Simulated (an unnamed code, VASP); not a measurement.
This is a calculation of PtSe for the unnamed code.

File input:

```
crystal:
  lattice:
    - [0.0, 2.79841113, 2.79841113]
    - [2.79841113, 0.0, 2.79841113]
    - [2.79841113, 2.79841113, 0.0]
  atoms:
    - { symbol: Pt, position: [0.5, 0.5, 0.5] }
    - { symbol: Se, position: [0.0, 0.0, 0.0] }
hamiltonian:
  xc: { exchange: pbesol, correlation: pbesol, exx: { coeff: 0.25 } }
  pseudopotentials: { kind: paw }
kpoints:
  mp_grid: { grid: [4, 4, 4] }
scf:
  occupations: { method: fermi_dirac, width: 0.05 }
output:
  forces: true
  stress: true
  eigenvalues: true
```

**Question.** Set up the same calculation for VASP 6.6.1. Potentials there: VASP PAW PBE potentials, release 64 (Pt, Se).

**Answer.** As run (the cutoff follows the program's own potentials):

Contents of POSCAR:

```
PtSe
1.0
    0.0000000000      2.7984111300      2.7984111300
    2.7984111300      0.0000000000      2.7984111300
    2.7984111300      2.7984111300      0.0000000000
Pt Se
1 1
Direct
    0.5000000000      0.5000000000      0.5000000000
    0.0000000000      0.0000000000      0.0000000000
```

File INCAR.step1:

```
SYSTEM = PtSe
  ALGO = Normal
  EDIFF = 1E-5
  ENCUT = 520
  GGA = PE
  ISIF = 2
  ISMEAR = -1
  LASPH = .True.
  LREAL = .False.
  LWAVE = .True.
  NBANDS = 15
  NELM = 100
  PREC = Accurate
  SIGMA = 0.05
```

The input INCAR.step2:

```
SYSTEM = PtSe
  AEXX = 0.25
  ALGO = Normal
  EDIFF = 1E-7
  ENCUT = 520
  GGA = PS
  ISIF = 2
  ISMEAR = -1
  ISTART = 1
  LASPH = .True.
  LCHARG = .True.
  LELF = .True.
  LHFCALC = .True.
  LREAL = .False.
  LVHAR = .True.
  LWAVE = .False.
  NBANDS = 15
  NELM = 100
  PREC = Accurate
  PRECFOCK = Normal
  SIGMA = 0.05
```

The input KPOINTS:

```
k-points
0
Gamma
  4 4 4
  0 0 0
```

Potentials or basis: VASP PAW PBE potentials, release 64 (Pt, Se).

Launch:

```bash
$ cat potpaw_PBE.64/Pt/POTCAR potpaw_PBE.64/Se/POTCAR > POTCAR
$ cp INCAR.step1 INCAR
$ mpirun -np 1 vasp_std > vasp.out
$ cp INCAR.step2 INCAR
$ mpirun -np 1 vasp_std > vasp.out
```

Both were run:

|  | VASP | unnamed code | unnamed code less VASP |
| --- | --- | --- | --- |
| gap on the k mesh at the Fermi level (eV) | none | none | - |
| pressure (GPa) | -19.4 | -19.2 | +0.26 |

VASP's potentials were made for PBE, not for PBEsol-based global hybrid. A gap of «none» marks a metal or a gap that the smearing closes. VASP's potentials hold 16 valence electrons a cell and the unnamed code's 34, so a difference there can come from the potentials and not from the codes.

The k mesh is coarse, so the values compare programs but aren't converged. Spin-orbit coupling is off throughout.

Run times:

|  | unnamed code | VASP |
| --- | --- | --- |
| wall time | 30 s | not given |
| run on | 2 threads | 1 core |
| processor | AMD EPYC 7R13 (Zen 3) | Intel Xeon 8259CL |
| GPUs | 1 NVIDIA H100 GPU | none |
| launch command | not recorded | `mpirun -np 1 vasp_std > vasp.out` |

Each time is that of a single run on a shared host, so it is rough. A time includes anything else that the run computed. The unnamed code was a development build. These times show the scale of the cost.
